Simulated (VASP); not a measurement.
# C18N in VASP: a series of runs, part 2 of 2

VASP 6.6.1. Earlier steps stand in the parts before.

## (3) Single point, PBE+D3(BJ), collinear spin, ferromagnetic start

The input, INCAR:

```
SYSTEM = C18N
PREC = Accurate
ENCUT = 520
EDIFF = 1E-7
ISMEAR = -1
SIGMA = 0.02
LREAL = Auto
LASPH = .TRUE.
NELM = 150
ALGO = Normal
ISIF = 2
LWAVE = .FALSE.
LCHARG = .FALSE.
ISPIN = 2
MAGMOM = 0 0 0 0 0 0 0 0 0 0 0 0 0 0 0 0 0 0 1
LORBIT = 11
GGA = PE
IVDW = 12
NBANDS = 58
```

The input, KPOINTS:

```
Automatic mesh
0
G
  2 2 1
  0 0 0
```

The input, POSCAR:

```
C18N
1.0
    7.3980000000      0.0000000000      0.0000000000
   -3.6990000000      6.4068560000      0.0000000000
    0.0000000000      0.0000000000     12.0000000000
C N
18 1
Direct
    0.0029605490     -0.0048385667      0.0858583333
    0.2136127124      0.1135190178      0.0789416667
   -0.0049910017      0.3371388400      0.0809000000
    0.2233811754      0.4443833294      0.0745666667
    0.0058828770      0.6655370434      0.0781583333
    0.2203351738      0.7733278226      0.0750333333
    0.3295797030     -0.0014515700      0.0632750000
    0.5465237322      0.1158914763      0.0815833333
    0.3230730064      0.3266812927      0.0892000000
    0.5418117465      0.4385302245      0.0967916667
    0.3375636039      0.6644756804      0.0708500000
    0.5559548493      0.7729532239      0.0714333333
    0.6493915156     -0.0132202128      0.1053500000
    0.8802329752      0.1187790080      0.1172500000
    0.6606585960      0.3395112985      0.0847083333
    0.8826576541      0.4473645108      0.0714583333
    0.6629319829      0.6540337414      0.0889750000
    0.8934949545      0.7836917202      0.0803750000
    0.7620939664      0.0316223745      0.2129250000
```

Potentials or basis: VASP PAW PBE potentials, release 64 (C, N).

On the command line:

```console
$ cat potpaw_PBE.64/C/POTCAR potpaw_PBE.64/N/POTCAR > POTCAR
$ mpirun -np 1 vasp_std > vasp.out
```

Run time: 20 min. Hardware: 1 thread of AMD EPYC (Zen 3), shared host; peak memory 0.83 GiB.

It converged, with:

| Item | Value |
| --- | --- |
| Free energy | -169.8211 eV |
| Largest force | 4.643 eV/Å |
| Net moment | 0.50 μB per cell |
| Site moments | C +0.03, -0.01, +0.02, +0.00, +0.01, -0.00 (each value once); N +0.35 μB |
| Valence electrons inside the program's atomic spheres | C 2.66, 2.70, 2.58, 2.64, 2.67, 2.65, 2.59, 2.73, 2.71, 2.63, 2.61, 2.60, 2.62 (each value once); N 3.70 |
| Dispersion energy per atom | -0.089 eV |

Forces in eV/Å, atoms in the order of the input:
```
C   -3.859  1.749  0.456
C    3.094 -2.430 -0.906
C    0.060  0.938  0.074
C   -2.571 -1.009  0.678
C   -2.610  1.224 -0.698
C    1.249  1.175 -1.039
C   -0.895  0.826  2.181
C    0.993 -1.102 -0.145
C    0.268  2.037 -0.135
C    1.433  0.061 -1.229
C   -0.924 -0.017 -0.405
C    0.630 -1.687  1.485
C   -0.948  1.922 -0.484
C    4.099 -1.068 -1.704
C    0.727 -2.422  0.105
C    1.526 -1.018  1.473
C   -1.521  4.228 -1.170
C    0.461 -3.814  0.693
N   -1.212  0.406  0.771
```

Levels at points of the mesh, in eV from the Fermi level:
Spin up:
```
           k point  band 36  band 37  band 38  band 39  band 40  band 41  band 42  band 43
(0.00, 0.00, 0.00)    -2.43    -1.09    -0.41     0.14     0.42     1.46     3.42     3.85
(0.50, 0.00, 0.00)    -2.20    -2.04    -0.89    -0.61     0.94     2.11     2.54     2.93
(0.00, 0.50, 0.00)    -2.25    -1.96    -1.18    -1.11     1.63     2.02     2.56     2.79
(0.50, 0.50, 0.00)    -2.37    -2.09    -1.18    -0.96     1.65     2.39     2.51     2.75
```
Spin down:
```
           k point  band 34  band 35  band 36  band 37  band 38  band 39  band 40  band 41  band 42  band 43
(0.00, 0.00, 0.00)    -3.04    -2.99    -2.37    -0.44    -0.08     0.21     0.48     1.48     3.44     3.85
(0.50, 0.00, 0.00)    -2.59    -2.25    -2.16    -2.01    -0.65     0.23     0.97     2.10     2.52     2.98
(0.00, 0.50, 0.00)    -2.57    -2.37    -2.26    -1.90    -1.15    -0.07     1.64     2.08     2.58     2.79
(0.50, 0.50, 0.00)    -2.49    -2.46    -2.37    -2.03    -1.13     0.06     1.66     2.42     2.50     2.79
```

Caveat: the k points lie up to 0.49 Å⁻¹ apart; the atoms stand as in a frame of molecular dynamics; there is no dipole correction, which matters where the two faces differ.

## (4) Single point, PBE+D3(BJ), collinear spin, ferromagnetic start

The input, INCAR:

```
SYSTEM = C18N
ALGO = Normal ; EDIFF = 1E-6
ENCUT = 520 ; GGA = PE
ISIF = 2 ; ISMEAR = -1
ISPIN = 2 ; IVDW = 12
LASPH = .TRUE. ; LCHARG = .FALSE.
LORBIT = 11 ; LREAL = Auto
LWAVE = .FALSE. ; MAGMOM = 0 0 0 0 0 0 0 0 0 0 0 0 0 0 0 0 0 0 1
NBANDS = 58 ; NELM = 150
PREC = Accurate ; SIGMA = 0.02
```

The input, KPOINTS:

```
k-points
0
G
  2 2 1
  0 0 0
```

The input, POSCAR:

```
C18N
1.0
    7.3980000000      0.0000000000      0.0000000000
   -3.6990000000      6.4068560000      0.0000000000
    0.0000000000      0.0000000000     12.0000000000
C N
18 1
Direct
   -0.0081747252     -0.0069144679      0.0901500000
    0.2039751306      0.0984882445      0.0765250000
   -0.0121062352      0.3300995059      0.0951666667
    0.2173008604      0.4354397851      0.0795333333
    0.0139452718      0.6667388810      0.0804916667
    0.2333341468      0.7807261471      0.0807750000
    0.3219228634     -0.0011394044      0.0636000000
    0.5444218878      0.1160943839      0.0781666667
    0.3210331850      0.3273056239      0.0699583333
    0.5534132476      0.4388892149      0.0641666667
    0.3410874022      0.6644132473      0.0804500000
    0.5573312599      0.7792745771      0.0828666667
    0.6530330678     -0.0027470572      0.1165166667
    0.8836515664      0.1083682855      0.1170083333
    0.6611726075      0.3320505409      0.0741833333
    0.8913232385      0.4460690236      0.0847416667
    0.6636445725      0.6675973364      0.0711750000
    0.8939543263      0.7704715074      0.0834416667
    0.7542214152      0.0531305839      0.2178916667
```

On the command line:

```console
$ cat potpaw_PBE.64/C/POTCAR potpaw_PBE.64/N/POTCAR > POTCAR
$ mpirun -np 1 vasp_std > vasp.out
```

Wall time 16 min (1 thread of AMD EPYC (Zen 3), shared host); peak memory 0.83 GiB.

It converged, with:

| Property | Result |
| --- | --- |
| Free energy | -170.2376 eV |
| Largest force | 4.086 eV/Å |
| Net moment | 0.50 μB per cell |
| Site moments | C +0.01, +0.00, -0.00, +0.02, -0.01 (each value once); N +0.30 μB |
| Valence electrons inside the program's atomic spheres | C 2.66, 2.68, 2.63, 2.62, 2.65, 2.60, 2.67, 2.64, 2.58, 2.59 (each value once); N 3.73 |
| Dispersion energy per atom | -0.089 eV |

Forces in eV/Å, atoms in the order of the input:
```
C    0.126 -1.494  0.230
C    0.878  2.708 -1.089
C    3.249  0.997 -0.911
C   -2.346  1.895  0.387
C   -1.931  0.156  0.123
C   -1.302 -1.258 -0.655
C    2.439  0.010  1.755
C    0.786 -1.286 -0.040
C    3.217 -1.016  0.200
C   -3.806  1.468  0.240
C   -1.553 -0.376 -0.304
C    0.509 -1.721 -0.151
C   -2.406 -0.087 -2.171
C    0.857  0.535  0.005
C    1.371  0.531  0.273
C   -1.007 -1.101 -0.008
C    2.285 -1.118  0.828
C   -2.123  1.016 -0.473
N    0.756  0.142  1.761
```

Levels at points of the mesh, in eV from the Fermi level:
Spin up:
```tsv
k point	band 36	band 37	band 38	band 39	band 40	band 41	band 42	band 43
(0.00, 0.00, 0.00)	-2.71	-0.96	-0.41	0.13	0.42	1.50	3.68	3.87
(0.50, 0.00, 0.00)	-2.27	-2.03	-0.76	-0.58	1.07	2.25	2.59	3.17
(0.00, 0.50, 0.00)	-2.22	-2.10	-1.30	-0.88	1.87	2.36	2.54	2.83
(0.50, 0.50, 0.00)	-2.21	-1.88	-1.08	-0.94	1.72	2.12	2.73	2.80
```
Spin down:
```csv
k point,band 34,band 35,band 36,band 37,band 38,band 39,band 40,band 41,band 42,band 43
"(0.00, 0.00, 0.00)",-3.00,-2.84,-2.69,-0.42,0.00,0.14,0.49,1.53,3.71,3.87
"(0.50, 0.00, 0.00)",-2.50,-2.32,-2.22,-1.98,-0.56,0.18,1.10,2.26,2.59,3.25
"(0.00, 0.50, 0.00)",-2.40,-2.32,-2.19,-2.01,-1.23,-0.01,1.91,2.40,2.58,2.87
"(0.50, 0.50, 0.00)",-2.47,-2.39,-2.14,-1.85,-1.04,-0.04,1.76,2.21,2.73,2.84
```

Caveat: the k points lie up to 0.49 Å⁻¹ apart; the atoms stand as in a frame of molecular dynamics; there is no dipole correction, which matters where the two faces differ.

## (5) The runs side by side

```csv
cell,gap on the mesh (eV),moment (μB),largest force (eV/Å)
"as given, atomic positions A",none,0.50,2.99
"as given, atomic positions B",none,0.50,4.64
"as given, atomic positions C",none,0.50,4.09
```

Alike in all rows: task single point; level PBE+D3(BJ); potentials or basis VASP PAW PBE potentials, release 64 (C, N); spin collinear, ferromagnetic start; k mesh 2 × 2 × 1; cutoff (eV) 520; smearing fermi-dirac 0.02 eV.

Caveats: all runs use coarse meshes; there is no dipole correction, which matters where the two faces differ; the atoms stand as in a frame of molecular dynamics (at least some runs).

Absolute energies hang on the potentials; compare differences alone.
